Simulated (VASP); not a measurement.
# TaSi2 in VASP: notebook, part 2 of 3

VASP 6.6.1.

## 3. Relaxation of cell and atoms, PBE

This run uses another cell than the first one, of 14.43 Å³/atom.

File INCAR:

```
ALGO = Normal ; EDIFF = 1E-6
EDIFFG = -0.01 ; ENCUT = 600
GGA = PE ; IBRION = 2
ISIF = 3 ; ISMEAR = -1
LASPH = T ; LCHARG = F
LREAL = F ; LWAVE = F
NELM = 60 ; NSW = 60
PREC = Accurate ; SIGMA = 0.05
```

File KPOINTS:

```
k-points
0
Gamma
  7 7 4
```

File POSCAR:

```
TaSi2
1.0
    4.7800000000      0.0000000000      0.0000000000
   -2.3900000000      4.1396014301      0.0000000000
    0.0000000000      0.0000000000      6.5640000000
Ta Si
3 6
Direct
    0.0000000000      0.5000000000      0.1666666667
    0.5000000000      0.5000000000      0.8333333333
    0.5000000000      0.0000000000      0.5000000000
    0.3333000000      0.1666500000      0.1666666667
    0.1666500000      0.8333500000      0.8333333333
    0.8333500000      0.6667000000      0.5000000000
    0.6667000000      0.8333500000      0.1666666667
    0.8333500000      0.1666500000      0.8333333333
    0.1666500000      0.3333000000      0.5000000000
```

Potentials or basis: VASP PAW PBE potentials, release 64 (Ta_pv, Si).

Command:

```bash
> cat potpaw_PBE.64/Ta_pv/POTCAR potpaw_PBE.64/Si/POTCAR > POTCAR
> mpirun -np 1 vasp_std > vasp.out
```

OUTCAR:

```text
EDIFF = 1E-6
   EDIFFG = -0.01
   ENCUT = 600
   GGA = PE
   IBRION = 2
   ISIF = 3
   ISMEAR = -1
   LASPH = T
   LREAL = F
   NELM = 60
   NSW = 60
   PREC = Accurate

 ion  position               nearest neighbor table
   1  0.000  0.500  0.167-   6 2.59   9 2.59   8 2.59   5 2.59   4 2.76   7 2.76   4 2.76   7 2.76
                             7 2.76   4 2.76   3 3.24   3 3.24   2 3.24   2 3.24
   2  0.500  0.500  0.833-   6 2.59   9 2.59   7 2.59   4 2.59   5 2.76   8 2.76   5 2.76   8 2.76
                             8 2.76   5 2.76   3 3.24   3 3.24   1 3.24   1 3.24
   3  0.500  0.000  0.500-   4 2.59   7 2.59   5 2.59   8 2.59   9 2.76   6 2.76   9 2.76   6 2.76
                             9 2.76   6 2.76   2 3.24   1 3.24   2 3.24   1 3.24
   4  0.333  0.167  0.167-   9 2.59   5 2.59   3 2.59   2 2.59   7 2.76   1 2.76   1 2.76   1 2.76
                             7 2.76   7 2.76
   5  0.167  0.833  0.833-   6 2.59   4 2.59   3 2.59   1 2.59   8 2.76   2 2.76   2 2.76   2 2.76
                             8 2.76   8 2.76
   6  0.833  0.667  0.500-   5 2.59   7 2.59   1 2.59   2 2.59   9 2.76   3 2.76   3 2.76   3 2.76
                             9 2.76   9 2.76
   7  0.667  0.833  0.167-   6 2.59   8 2.59   3 2.59   2 2.59   4 2.76   1 2.76   1 2.76   1 2.76
                             4 2.76   4 2.76
   8  0.833  0.167  0.833-   9 2.59   7 2.59   3 2.59   1 2.59   5 2.76   2 2.76   2 2.76   2 2.76
                             5 2.76   5 2.76
   9  0.167  0.333  0.500-   8 2.59   4 2.59   1 2.59   2 2.59   6 2.76   3 2.76   3 2.76   3 2.76
                             6 2.76   6 2.76

  LATTYP: Found a hexagonal cell.
 ALAT       =     4.7800000000
 C/A-ratio  =     1.3732217573

  Lattice vectors:

 A1 = (   4.7800000000,   0.0000000000,   0.0000000000)
 A2 = (  -2.3900000000,   4.1396014301,   0.0000000000)
 A3 = (   0.0000000000,   0.0000000000,   6.5640000000)

Analysis of symmetry for initial positions (statically):
=====================================================================
 Subroutine PRICEL returns:
 Original cell was already a primitive cell.

 Routine SETGRP: Setting up the symmetry group for a
 hexagonal supercell.

 Subroutine GETGRP returns: Found 12 space group operations
 (whereof  4 operations were pure point group operations)
 out of a pool of 24 trial point group operations.

The static configuration has the point symmetry D_2 .
 The point group associated with its full space group is D_6 .

Analysis of symmetry for dynamics (positions and initial velocities):
=====================================================================
 Subroutine PRICEL returns:
 Original cell was already a primitive cell.

 Routine SETGRP: Setting up the symmetry group for a
 hexagonal supercell.

 Subroutine GETGRP returns: Found 12 space group operations
 (whereof  4 operations were pure point group operations)
 out of a pool of 24 trial point group operations.

The dynamic configuration has the point symmetry D_2 .
 The point group associated with its full space group is D_6 .

 Subroutine INISYM returns: Found 12 space group operations
 (whereof  4 operations are pure point group operations),
 and found     1 'primitive' translations

----------------------------------------------------------------------------------------

                                     Primitive cell

  volume of cell :     129.8838

  direct lattice vectors                    reciprocal lattice vectors
     4.780000000  0.000000000  0.000000000     0.209205021  0.120784575  0.000000000
    -2.390000000  4.139601430  0.000000000     0.000000000  0.241569150  0.000000000
     0.000000000  0.000000000  6.564000000     0.000000000  0.000000000  0.152346130

[... 46 lines left out ...]

 Subroutine IBZKPT returns following result:
 ===========================================

 Found     24 irreducible k-points:

 Following reciprocal coordinates:
            Coordinates               Weight
  0.000000  0.000000  0.000000      1.000000
  0.142857 -0.000000  0.000000      6.000000
  0.285714  0.000000  0.000000      6.000000
  0.428571 -0.000000  0.000000      6.000000
  0.142857  0.142857  0.000000      6.000000
  0.285714  0.142857  0.000000     12.000000
[... 16 lines left out ...]
  0.428571  0.142857  0.500000      6.000000
  0.285714  0.285714  0.500000      6.000000
   k-points           NKPTS =     24   k-points in BZ     NKDIM =     24   number of bands    NBANDS=     34
   number of dos      NEDOS =    301   number of ions     NIONS =      9
   total plane-waves  NPLWV =  86400
   dimension x,y,z NGX =    40 NGY =   40 NGZ =   54
   dimension x,y,z NGXF=    80 NGYF=   80 NGZF=  108
   ions per type =               3   6
   NGX,Y,Z   is equivalent  to a cutoff of  13.91, 13.91, 13.68 a.u.
   NGXF,Y,Z  is equivalent  to a cutoff of  27.82, 27.82, 27.35 a.u.
 SYSTEM =  unknown system
   PREC   = accura    normal or accurate (medium, high low for compatibility)
   ISTART =      0    job   : 0-new  1-cont  2-samecut
   ICHARG =      2    charge: 1-file 2-atom 10-const
   ISPIN  =      1    spin polarized calculation?
   LNONCOLLINEAR =      F non collinear calculations
   LSORBIT =      F    spin-orbit coupling
   LASPH  =      T    aspherical Exc in radial PAW
   ENCUT  =  600.0 eV  44.10 Ry    6.64 a.u.   9.55  9.55 13.11*2*pi/ulx,y,z
   NELM   =     60;   NELMIN=  2; NELMDL= -5     # of ELM steps
   EDIFF  = 0.1E-05   stopping-criterion for ELM
   LREAL  =      F    real-space projection
   EDIFFG = -.1E-01   stopping-criterion for IOM
   NSW    =     60    number of steps for IOM
   IBRION =      2    ionic relax: 0-MD 1-quasi-New 2-CG
   NFREE  =      1    steps in history (QN), initial steepest desc. (CG)
   ISIF   =      3    stress and relaxation
   ISYM   =      2    0-nonsym 1-usesym 2-fastsym
   POTIM  = 0.5000    time-step for ionic-motion
   TEBEG  =    0.0;   TEEND  =   0.0 temperature during run
   PSTRESS=    0.0 pullay stress
   NELECT =      57.0000    total number of electrons
   NUPDOWN=      -1.0000    fix difference up-down
   EMIN   =  10.00;   EMAX   =-10.00  energy-range for DOS
   EFERMI =   0.00;   METHOD = LEGACY
   ISMEAR =    -1;   SIGMA  =   0.05  broadening in eV -4-tet -1-fermi 0-gaus
   EFERMI_NEDOS =   21; number of points for ismear=-14 and -15
   IALGO  =     38    algorithm
   IMIX   =      4    mixing-type and parameters
     AMIX     =   0.40;   BMIX     =  1.00
     AMIX_MAG =   1.60;   BMIX_MAG =  1.00
  volume/ion in A,a.u.               =      14.43        97.39
  Fermi-wavevector in a.u.,A,eV,Ry     =   1.244079  2.350969 21.058195  1.547734
  Thomas-Fermi vector in A             =   2.378362
   LORBIT       =      0    0 simple, 1 ext, 2 COOP (PROOUT), +10 PAW based schemes
   GGA     = PE    functional components
   LHFCALC =     F    Hartree Fock is set to
   AEXX    =    0.0000 exact exchange contribution
   IVDW    =     0    specifies the selected vdW correction
   LEPSILON=     F    determine dielectric tensor
   LRPA    =     F    only Hartree local field effects (RPA)
 conjugate gradient relaxation of ions
 non-spin polarized calculation
  energy-cutoff  :      600.00
  volume of cell :      129.88
 maximum number of plane-waves:      4370
 NGX is ok and might be reduce to    40

--------------------------------------- Ionic step        1  -------------------------------------------

 number of electron      56.9999997 magnetization

 Free energy of the ion-electron system (eV)
  ---------------------------------------------------
  ext. energy  EPLUGINS =         0.00000000
  ---------------------------------------------------
  free energy    TOTEN  =       -72.10857262 eV

  energy without entropy =      -72.07487976  energy(sigma->0) =      -72.09172619

------------------------ aborting loop because EDIFF is reached ----------------------------------------

  FORCE on cell =-STRESS in cart. coord.  units (eV):
  Direction    XX          YY          ZZ          XY          YZ          ZX
  --------------------------------------------------------------------------------------
  -------------------------------------------------------------------------------------
  Total        2.1631007      2.1631007      4.5153525     -0.0000000     -0.0000000      0.0000000
  in kB       26.6828561     26.6828561     55.6989802     -0.0000000     -0.0000000      0.0000000
  external PRESSURE =      36.3548975 kB  Pullay stress =       0.0000000 kB
[... 245 lines left out ...]
--------------------------------------- Ionic step        7  -------------------------------------------

 number of electron      56.9999998 magnetization

 Free energy of the ion-electron system (eV)
  ---------------------------------------------------
  ext. energy  EPLUGINS =         0.00000000
  ---------------------------------------------------
  free energy    TOTEN  =       -72.28018099 eV

  energy without entropy =      -72.25304085  energy(sigma->0) =      -72.26661092

 E-fermi :   9.2172     XC(G=0): -12.0164

 val. band max:        9.1753534963   @ k =   0.2857   0.2857   0.2500
 cond. band min:       9.2320920454   @ k =   0.4286   0.1429   0.2500
 fundamental gap:      0.0567385490
 Fermi energy:         9.2171811397

 k-point     1 :       0.0000    0.0000    0.0000
  band No.  band energies     occupation
      1     -25.1849      2.00000
      2     -25.1805      2.00000
      3     -25.1805      2.00000
      4     -25.1153      2.00000
      5     -25.1153      2.00000
      6     -25.0266      2.00000
[... 913 lines left out ...]
  FREE ENERGIE OF THE ION-ELECTRON SYSTEM (eV)
  ---------------------------------------------------
  free  energy   TOTEN  =       -72.2801809869 eV

  energy  without entropy=      -72.2530408479  energy(sigma->0) =      -72.26661092

 reached required accuracy - stopping structural energy minimisation
```

It took 5.9 min on 1 thread of AMD EPYC 9R45 (Zen 5), shared host; peak memory 0.32 GiB.

What came out:

| Quantity | Value |
| --- | --- |
| Free energy | -72.2802 eV |
| Relaxed volume | 14.66 Å³/atom |
| Relaxed cell | a = 4.801 Å, b = 4.801 Å, c = 6.609 Å, α = 90.00°, β = 90.00°, γ = 120.00° |
| Space group after relaxing (to 0.1 Å) | P6_222 (No. 180) |
| Energy gained by relaxing | 19.1 meV/atom |
| Ionic steps | 7 |
| Pressure after relaxing | 0.1 GPa |
| Largest force after relaxing | 0.003 eV/Å |
| Band gap on the k mesh | zero (an odd number of electrons rules out a gap without spin polarisation) |

Forces in eV/Å, atoms in the order of the input:
```
Ta   0.000  0.000  0.000
Ta   0.000  0.000  0.000
Ta   0.000  0.000  0.000
Si  -0.003 -0.002  0.000
Si  -0.003  0.002  0.000
Si   0.000  0.003  0.000
Si   0.003  0.002  0.000
Si   0.003 -0.002  0.000
Si   0.000 -0.003  0.000
```

Step by step:
```
step  energy change (eV)  largest force (eV/Å)  pressure (GPa)  volume (Å³)
   1              0.0000                0.7898            3.64       129.88
   2             -0.0682                0.2499           -5.54       136.13
   3             -0.1043                0.4432           -2.37       133.76
   4             -0.1698                0.0504           -0.19       132.03
   5             -0.1705                0.0007            0.10       131.83
   6             -0.1715                0.0055            0.03       131.96
   7             -0.1716                0.0034            0.06       131.92
```

Final structure:
```xyz
9
Lattice="4.8009 0.0000 0.0000 -2.4004 4.1577 0.0000 0.0000 0.0000 6.6091" Properties=species:S:1:pos:R:3 pbc="T T T"
Ta   -1.2002    2.0788    1.1015
Ta    1.2002    2.0788    5.5076
Ta    2.4004    0.0000    3.3046
Si    1.1471    0.6623    1.1015
Si   -1.2533    3.4954    5.5076
Si    2.4004    2.8331    3.3046
Si    1.2533    3.4954    1.1015
Si    3.6538    0.6623    5.5076
Si    0.0000    1.3245    3.3046
```

Caveat: spin-orbit coupling is left out, which moves the levels of the heavy elements; an odd number of electrons without spin polarisation forces a metal; a magnetic or distorted state may lie lower. PBE usually gives volumes a little too large and moduli too small.

(Continued in part 3 of 3.)

The gap in the log of VASP goes by the Fermi energy; the results here count the filled bands.